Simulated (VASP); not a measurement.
# ZnH6 (Pm-3m) in VASP: a series of runs

Runs on ZnH6. Level: PBE. Tasks: single point, relaxation of cell and atoms.

Everything below comes from runs of VASP 6.6.1. Logs are shortened: lines on timing, memory, paths and dates and some standing lists are left out, and cuts for length are marked.

## Step 1: The cell of the first run

Symmetry: Pm-3m, No. 221, cubic system. Conventional cell: a = 3.883 Å, b = 3.883 Å, c = 3.883 Å, α = 90.00°, β = 90.00°, γ = 90.00°. Zn (site symmetry m-3m) has 24 H at 2.86 Å within 3.8 Å. H (site symmetry 4mm) has 5 H at 1.59 to 1.62 Å within 2.1 Å.

## Step 2: Single point, PBE

INCAR

```
SYSTEM = ZnH6
PREC     = Accurate       ! precision mode
ENCUT    = 500            ! plane-wave cutoff, eV
EDIFF    = 1E-6           ! SCF threshold, eV
ISMEAR   = 0              ! smearing method
SIGMA    = 0.1            ! smearing width, eV
LREAL    = .False.        ! projectors in reciprocal space
LASPH    = .True.         ! aspherical terms in the spheres
NELM     = 120            ! most SCF steps
ALGO     = Normal         ! electronic algorithm
ISIF     = 2              ! what is computed and relaxed
LWAVE    = .False.        ! write WAVECAR
LCHARG   = .False.        ! write CHGCAR
GGA      = PE             ! functional
NBANDS   = 18             ! bands
GGA_COMPAT= .False.
```

KPOINTS

```
Automatic mesh
0
Gamma
  4 4 4
  0 0 0
```

POSCAR

```
ZnH6
1.0
    3.8832901600      0.0000000000      0.0000000000
    0.0000000000      3.8832901600      0.0000000000
    0.0000000000      0.0000000000      3.8832901600
Zn H
1 6
Direct
    0.0000000000      0.0000000000      0.0000000000
    0.2043000000      0.5000000000      0.5000000000
    0.5000000000      0.2043000000      0.5000000000
    0.7957000000      0.5000000000      0.5000000000
    0.5000000000      0.7957000000      0.5000000000
    0.5000000000      0.5000000000      0.2043000000
    0.5000000000      0.5000000000      0.7957000000
```

Potentials or basis: VASP PAW PBE potentials, release 64 (Zn, H).

On the command line:

```bash
> cat potpaw_PBE.64/Zn/POTCAR potpaw_PBE.64/H/POTCAR > POTCAR
> mpirun -np 1 vasp_std > vasp.out
```

OUTCAR:

```text
SYSTEM = ZnH6
   PREC = Accurate
   ENCUT = 500
   EDIFF = 1E-6
   ISMEAR = 0
   LREAL = .False.
   LASPH = .True.
   NELM = 120
   ISIF = 2
   GGA = PE

 ion  position               nearest neighbor table
   1  0.000  0.000  0.000-
   2  0.204  0.500  0.500-
   3  0.500  0.204  0.500-
   4  0.796  0.500  0.500-
   5  0.500  0.796  0.500-
   6  0.500  0.500  0.204-
   7  0.500  0.500  0.796-

  LATTYP: Found a simple cubic cell.
 ALAT       =     3.8832901600

  Lattice vectors:

 A1 = (   3.8832901600,   0.0000000000,   0.0000000000)
 A2 = (   0.0000000000,   3.8832901600,   0.0000000000)
 A3 = (   0.0000000000,   0.0000000000,   3.8832901600)

Analysis of symmetry for initial positions (statically):
=====================================================================
 Subroutine PRICEL returns:
 Original cell was already a primitive cell.

 Routine SETGRP: Setting up the symmetry group for a
 simple cubic supercell.

 Subroutine GETGRP returns: Found 48 space group operations
 (whereof 48 operations were pure point group operations)
 out of a pool of 48 trial point group operations.

The static configuration has the point symmetry O_h .

Analysis of symmetry for dynamics (positions and initial velocities):
=====================================================================
 Subroutine PRICEL returns:
 Original cell was already a primitive cell.

 Routine SETGRP: Setting up the symmetry group for a
 simple cubic supercell.

 Subroutine GETGRP returns: Found 48 space group operations
 (whereof 48 operations were pure point group operations)
 out of a pool of 48 trial point group operations.

The dynamic configuration has the point symmetry O_h .

 Subroutine INISYM returns: Found 48 space group operations
 (whereof 48 operations are pure point group operations),
 and found     1 'primitive' translations

----------------------------------------------------------------------------------------

                                     Primitive cell

  volume of cell :      58.5598

  direct lattice vectors                    reciprocal lattice vectors
     3.883290160  0.000000000  0.000000000     0.257513593  0.000000000  0.000000000
     0.000000000  3.883290160  0.000000000     0.000000000  0.257513593  0.000000000
     0.000000000  0.000000000  3.883290160     0.000000000  0.000000000  0.257513593

  length of vectors
     3.883290160  3.883290160  3.883290160     0.257513593  0.257513593  0.257513593

  position of ions in fractional coordinates (direct lattice)
     0.000000000  0.000000000  0.000000000
     0.204300000  0.500000000  0.500000000
     0.500000000  0.204300000  0.500000000
     0.795700000  0.500000000  0.500000000
     0.500000000  0.795700000  0.500000000
     0.500000000  0.500000000  0.204300000
     0.500000000  0.500000000  0.795700000

  ion indices of the primitive-cell ions
   primitive index   ion index
                 1           1
                 2           2
                 3           3
                 4           4
                 5           5
                 6           6
                 7           7

----------------------------------------------------------------------------------------

 KPOINTS: Automatic mesh

Automatic generation of k-mesh.
 Grid dimensions read from file:
 generate k-points for:    4    4    4

 Generating k-lattice:

  Cartesian coordinates                     Fractional coordinates (reciprocal lattice)
     0.064378398  0.000000000  0.000000000     0.250000000  0.000000000  0.000000000
     0.000000000  0.064378398  0.000000000     0.000000000  0.250000000  0.000000000
     0.000000000  0.000000000  0.064378398     0.000000000  0.000000000  0.250000000

  Length of vectors
     0.064378398  0.064378398  0.064378398

  Shift w.r.t. Gamma in fractional coordinates (k-lattice)
     0.000000000  0.000000000  0.000000000

 Subroutine IBZKPT returns following result:
 ===========================================

 Found     10 irreducible k-points:

 Following reciprocal coordinates:
            Coordinates               Weight
  0.000000  0.000000  0.000000      1.000000
  0.250000  0.000000  0.000000      6.000000
  0.500000  0.000000  0.000000      3.000000
  0.250000  0.250000  0.000000     12.000000
  0.500000  0.250000  0.000000     12.000000
  0.500000  0.500000  0.000000      3.000000
  0.250000  0.250000  0.250000      8.000000
  0.500000  0.250000  0.250000     12.000000
  0.500000  0.500000  0.250000      6.000000
  0.500000  0.500000  0.500000      1.000000
   k-points           NKPTS =     10   k-points in BZ     NKDIM =     10   number of bands    NBANDS=     18
   number of dos      NEDOS =    301   number of ions     NIONS =      7
   total plane-waves  NPLWV =  21952
   dimension x,y,z NGX =    28 NGY =   28 NGZ =   28
   dimension x,y,z NGXF=    56 NGYF=   56 NGZF=   56
   ions per type =               1   6
   NGX,Y,Z   is equivalent  to a cutoff of  11.99, 11.99, 11.99 a.u.
[... 36 lines left out ...]
   GGA     = PE    functional components
   LHFCALC =     F    Hartree Fock is set to
   AEXX    =    0.0000 exact exchange contribution
   IVDW    =     0    specifies the selected vdW correction
   LEPSILON=     F    determine dielectric tensor
   LRPA    =     F    only Hartree local field effects (RPA)
 non-spin polarized calculation
 Gauss-broadening in eV      SIGMA  =   0.10
  energy-cutoff  :      500.00
  volume of cell :       58.56
 maximum number of plane-waves:      1503
   NGX = 15   NGY = 15   NGZ = 15

 number of electron      17.9999963 magnetization

 Free energy of the ion-electron system (eV)
  ---------------------------------------------------
  ext. energy  EPLUGINS =         0.00000000
  ---------------------------------------------------
  free energy    TOTEN  =       -13.47559273 eV

  energy without entropy =      -13.45741013  energy(sigma->0) =      -13.46650143

 E-fermi :  -0.5203     XC(G=0):  -8.8350

 val. band max:       -0.5413965080   @ k =   0.2500   0.0000   0.0000
 cond. band min:      -0.4781597135   @ k =   0.5000   0.0000   0.0000
 fundamental gap:      0.0632367945
 Fermi energy:        -0.5203310312

 k-point     1 :       0.0000    0.0000    0.0000
  band No.  band energies     occupation
      1     -10.5981      2.00000
      2      -6.6008      2.00000
      3      -6.6008      2.00000
      4      -6.4794      2.00000
      5      -6.4794      2.00000
      6      -6.4794      2.00000
[... 10 lines left out ...]
     17      11.8108      0.00000
     18      12.1483      0.00000

 k-point     2 :       0.2500    0.0000    0.0000
  band No.  band energies     occupation
      1     -10.1540      2.00000
      2      -6.5869      2.00000
      3      -6.5841      2.00000
      4      -6.5029      2.00000
      5      -6.5029      2.00000
      6      -6.4775      2.00000
[... 10 lines left out ...]
     17      12.3941      0.00000
     18      12.3942      0.00000

 k-point     3 :       0.5000    0.0000    0.0000
  band No.  band energies     occupation
      1      -9.4778      2.00000
      2      -6.7153      2.00000
      3      -6.5674      2.00000
      4      -6.5259      2.00000
      5      -6.5259      2.00000
      6      -6.4756      2.00000
[... 10 lines left out ...]
     17      12.8011      0.00000
     18      12.8011      0.00000

 k-point     4 :       0.2500    0.2500    0.0000
  band No.  band energies     occupation
      1      -9.7245      2.00000
      2      -6.5810      2.00000
      3      -6.5430      2.00000
      4      -6.5130      2.00000
      5      -6.5012      2.00000
      6      -6.4944      2.00000
[... 81 lines left out ...]
      4      -6.5076      2.00000
      5      -6.4771      2.00000
      6      -6.4198      2.00000
[... 10 lines left out ...]
     17      11.3570      0.00000
     18      13.4018      0.00000

 k-point     9 :       0.5000    0.5000    0.2500
  band No.  band energies     occupation
      1      -8.0769      2.00000
      2      -6.6295      2.00000
      3      -6.6295      2.00000
      4      -6.4886      2.00000
      5      -6.4402      2.00000
      6      -6.3808      2.00000
[... 10 lines left out ...]
     17      12.4668      0.00000
     18      14.0487      0.00000

 k-point    10 :       0.5000    0.5000    0.5000
  band No.  band energies     occupation
      1      -7.1712      2.00000
      2      -6.7189      2.00000
      3      -6.7189      2.00000
      4      -6.7189      2.00000
      5      -6.4391      2.00000
      6      -6.4391      2.00000
[... 10 lines left out ...]
     17      16.0604      0.00000
     18      16.0604      0.00000

------------------------ aborting loop because EDIFF is reached ----------------------------------------

  FORCE on cell =-STRESS in cart. coord.  units (eV):
  Direction    XX          YY          ZZ          XY          YZ          ZX
  --------------------------------------------------------------------------------------
  -------------------------------------------------------------------------------------
  Total       -4.3360323     -4.3360323     -4.3360323      0.0000000      0.0000000     -0.0000000
  in kB     -118.6324671   -118.6324671   -118.6324671      0.0000000      0.0000000     -0.0000000
  external PRESSURE =    -118.6324671 kB  Pullay stress =       0.0000000 kB

 VOLUME and BASIS-vectors are now :
 -----------------------------------------------------------------------------
  energy-cutoff  :      500.00
  volume of cell :       58.56
      direct lattice vectors                 reciprocal lattice vectors
     3.883290160  0.000000000  0.000000000     0.257513593  0.000000000  0.000000000
     0.000000000  3.883290160  0.000000000     0.000000000  0.257513593  0.000000000
     0.000000000  0.000000000  3.883290160     0.000000000  0.000000000  0.257513593

 POSITION                                       TOTAL-FORCE (eV/Angst)
 -----------------------------------------------------------------------------------
      0.00000      0.00000      0.00000        -0.000000     -0.000000      0.000000
      0.79336      1.94165      1.94165        -1.207423     -0.000000      0.000000
      1.94165      0.79336      1.94165         0.000000     -1.207423      0.000000
      3.08993      1.94165      1.94165         1.207423     -0.000000     -0.000000
      1.94165      3.08993      1.94165        -0.000000      1.207423     -0.000000
      1.94165      1.94165      0.79336         0.000000     -0.000000     -1.207423
      1.94165      1.94165      3.08993         0.000000     -0.000000      1.207423
 -----------------------------------------------------------------------------------
    total drift:                               -0.000000     -0.000000     -0.000000

  FREE ENERGIE OF THE ION-ELECTRON SYSTEM (eV)
  ---------------------------------------------------
  free  energy   TOTEN  =       -13.4755927327 eV

  energy  without entropy=      -13.4574101322  energy(sigma->0) =      -13.46650143
```

Run time: 18 s. Hardware: 1 thread of Intel Xeon 8259CL, shared host; peak memory 0.15 GiB.

Results:

```
Free energy            : -13.4756 eV
Pressure               : -11.9 GPa
Largest force          : 1.207 eV/Å
Band gap on the k mesh : zero (band 9 reaches 0.42 eV, above the bottom of band 10 at -1.52 eV)
```

Forces on the atoms (eV/Å):
```
Zn   0.000  0.000  0.000
H   -1.207  0.000  0.000
H    0.000 -1.207  0.000
H    1.207  0.000  0.000
H    0.000  1.207  0.000
H    0.000  0.000 -1.207
H    0.000  0.000  1.207
```

Caveat: the k points lie up to 0.40 Å⁻¹ apart; forces of over 1 eV/Å act on the atoms, so gaps and moduli don't describe the material at rest.

## Step 3: Relaxation of cell and atoms, PBE

INCAR

```
SYSTEM = ZnH6
ALGO = Normal ; EDIFF = 1E-7
EDIFFG = -0.04 ; ENCUT = 500
GGA = PE ; GGA_COMPAT = .False.
IBRION = 2 ; ISIF = 3
ISMEAR = 0 ; LASPH = .True.
LCHARG = .False. ; LREAL = .False.
LWAVE = .False. ; NELM = 120
NELMIN = 4 ; NSW = 90
PREC = Accurate ; SIGMA = 0.1
```

KPOINTS

```
k-points
0
Gamma
  4 4 4
  0 0 0
```

POSCAR is that of step 2.

Potentials or basis: VASP PAW PBE potentials, release 64 (Zn, H).

On the command line:

```bash
> cat potpaw_PBE.64/Zn/POTCAR potpaw_PBE.64/H/POTCAR > POTCAR
> mpirun -np 1 vasp_std > vasp.out
```

Wall time 6.6 min (1 thread of Intel Xeon 8259CL, shared host); peak memory 0.16 GiB.

The run converged. Its results:

```yaml
Free_energy: -19.9587 eV
Relaxed_volume: 14.67 Å³/atom
Relaxed_cell: a = 4.683 Å, b = 4.683 Å, c = 4.683 Å, α = 90.00°, β = 90.00°, γ = 90.00°
Space_group_after_relaxing_to_0.05_Å: Pm-3m (No. 221)
Energy_gained_by_relaxing: 926.2 meV/atom
Ionic_steps: 30
Pressure_after_relaxing: 0.0 GPa
Largest_force_after_relaxing: 0.010 eV/Å
Band_gap_on_the_k_mesh: 2.85 eV, direct
```

Forces on the atoms (eV/Å):
```
Zn   0.000  0.000  0.000
H   -0.010  0.000  0.000
H    0.000 -0.010  0.000
H    0.010  0.000  0.000
H    0.000  0.010  0.000
H    0.000  0.000 -0.010
H    0.000  0.000  0.010
```

The path:
```
step  energy change (eV)  largest force (eV/Å)  pressure (GPa)  volume (Å³)
   1              0.0000                1.2074          -11.86        58.56
   2             -0.9109                1.7708          -11.67        53.47
   3             -3.4327                1.7815            2.16        40.62
   4             56.8025              160.2445          470.07        21.43
   5             -2.5669                2.1357           -1.24        40.30
   6             -2.2252                1.8830           55.49        29.88
   7             -3.0018                1.7974            7.55        36.65
   8             -3.0221                0.4154           28.51        32.54
   9             -3.1396                1.1363           17.07        34.31
  10             -2.9670                3.6718           44.11        34.83
  11             -3.3447                1.0002           23.05        34.45
  12             -3.4699                0.4534           26.84        34.54
  13             -3.4860                0.4797           30.26        34.62
  14             -3.4935                0.0917           28.87        34.59
  15             -4.1891                1.4808           27.30        40.34
  16             -3.2326               10.0564           31.91        50.03
  17             -4.2193                3.0835           28.45        42.43
  18             -4.5230                2.7280           24.54        44.50
  19             -5.2393                1.8033           15.27        51.09
  20             -6.0697                0.2343            5.36        66.18
  21             -6.3431                1.5680           -1.99       104.71
  22             -6.3956                1.1122           -0.82        92.31
  23             -6.3954                0.9997           -0.45        89.66
  24             -6.4656                0.3677            0.02        95.44
  25             -6.4799                0.0761            0.34        99.11
  26             -6.4800                0.1348            0.36        99.58
  27             -6.4800                0.1093            0.36        99.38
  28             -6.4816                0.0687            0.21       100.46
  29             -6.4824                0.0422            0.15       101.19
  30             -6.4832                0.0098            0.03       102.67
```

Final structure:
```
Zn H
1.0
     4.68260    0.00000    0.00000
     0.00000    4.68260    0.00000
     0.00000    0.00000    4.68260
Zn H
1 6
Cartesian
  0.0000 0.0000 0.0000
  0.3752 2.3413 2.3413
  2.3413 0.3752 2.3413
  4.3074 2.3413 2.3413
  2.3413 4.3074 2.3413
  2.3413 2.3413 0.3752
  2.3413 2.3413 4.3074
```

Levels at points of the mesh, in eV from the valence-band top:
| k point | band 6 | band 7 | band 8 | band 9 | band 10 | band 11 | band 12 | band 13 |
| --- | --- | --- | --- | --- | --- | --- | --- | --- |
| (0.00, 0.00, 0.00) | -4.69 | -4.62 | -4.62 | -0.12 | 4.36 | 4.36 | 4.36 | 8.55 |
| (0.50, 0.00, 0.00) | -4.70 | -4.69 | -4.66 | -0.46 | 4.82 | 5.67 | 6.28 | 6.28 |
| (0.50, 0.50, 0.00) | -4.69 | -4.68 | -4.62 | -0.60 | 4.19 | 4.19 | 4.26 | 7.06 |
| (0.50, 0.50, 0.50) | -4.62 | -4.62 | -4.62 | 0.00 | 2.85 | 3.28 | 3.28 | 3.28 |

Caveat: the volume moved by over 15 % at a fixed basis, so the end points are rough.

## Step 4: Single point, PBE

This run uses another cell than the first one, of 24.61 Å³/atom, 2.942 times its volume.

INCAR

```
PREC = Accurate ; ENCUT = 500
EDIFF = 1E-6 ; ISMEAR = 0
SIGMA = 0.1 ; LREAL = F
LASPH = T ; NELM = 120
ALGO = Normal ; ISIF = 2
LWAVE = F ; LCHARG = T
GGA = PE ; LELF = T
LVHAR = T ; NBANDS = 18
GGA_COMPAT = F
```

KPOINTS

```
Automatic mesh
0
Gamma
  4 4 4
```

POSCAR

```
ZnH6
1.0
    5.5645161117      0.0000000000      0.0000000000
    0.0000000000      5.5645161117      0.0000000000
    0.0000000000      0.0000000000      5.5645161117
Zn H
1 6
Direct
    0.0000000000      0.0000000000      0.0000000000
    0.0674087307      0.5000000000      0.5000000000
    0.5000000000      0.0674087307      0.5000000000
    0.9325912693      0.5000000000      0.5000000000
    0.5000000000      0.9325912693      0.5000000000
    0.5000000000      0.5000000000      0.0674087307
    0.5000000000      0.5000000000      0.9325912693
```

On the command line:

```bash
> cat potpaw_PBE.64/Zn/POTCAR potpaw_PBE.64/H/POTCAR > POTCAR
> mpirun -np 1 vasp_std > vasp.out
```

Wall time 53 s (1 thread of Intel Xeon 8259CL, shared host); peak memory 0.26 GiB.

Results (log left out):

* Free energy: -20.3679 eV
* Pressure: 0.0 GPa
* Largest force: 0.010 eV/Å
* Band gap on the k mesh: 4.06 eV, direct

Forces in eV/Å, atoms in the order of the input:
```
Zn   0.000  0.000  0.000
H   -0.010  0.000  0.000
H    0.000 -0.010  0.000
H    0.010  0.000  0.000
H    0.000  0.010  0.000
H    0.000  0.000 -0.010
H    0.000  0.000  0.010
```

Levels at points of the mesh, in eV from the valence-band top:
```
           k point  band 7  band 8  band 9  band 10  band 11  band 12
(0.00, 0.00, 0.00)   -4.34   -4.34   -0.17     4.78     4.78     4.78
(0.50, 0.00, 0.00)   -4.35   -4.35   -0.22     4.50     5.43     5.43
(0.50, 0.50, 0.00)   -4.35   -4.34   -0.19     4.38     4.38     4.81
(0.50, 0.50, 0.50)   -4.34   -4.34    0.00     4.06     4.06     4.06
```

## Step 5: The runs side by side

```csv
task,cell,gap on the mesh (eV),pressure (GPa),largest force (eV/Å)
single point,"a = 3.883 Å, 7 atoms",none,-11.9,1.21
relaxation of cell and atoms,"relaxed from a = 3.883 Å, 7 atoms",2.85,0.0,0.01
single point,"a = 5.565 Å, 7 atoms",4.06,0.0,0.01
```

Alike in all rows: level PBE; potentials or basis VASP PAW PBE potentials, release 64 (Zn, H); no spin polarisation; k mesh 4 × 4 × 4; cutoff (eV) 500; smearing gaussian 0.1 eV.

Caveats: some runs use coarse meshes; forces of over 1 eV/Å act on the atoms, so gaps and moduli don't describe the material at rest (some runs); the volume moved by over 15 % at a fixed basis, so the end points are rough (some runs).

Absolute energies hang on the potentials; compare differences alone.
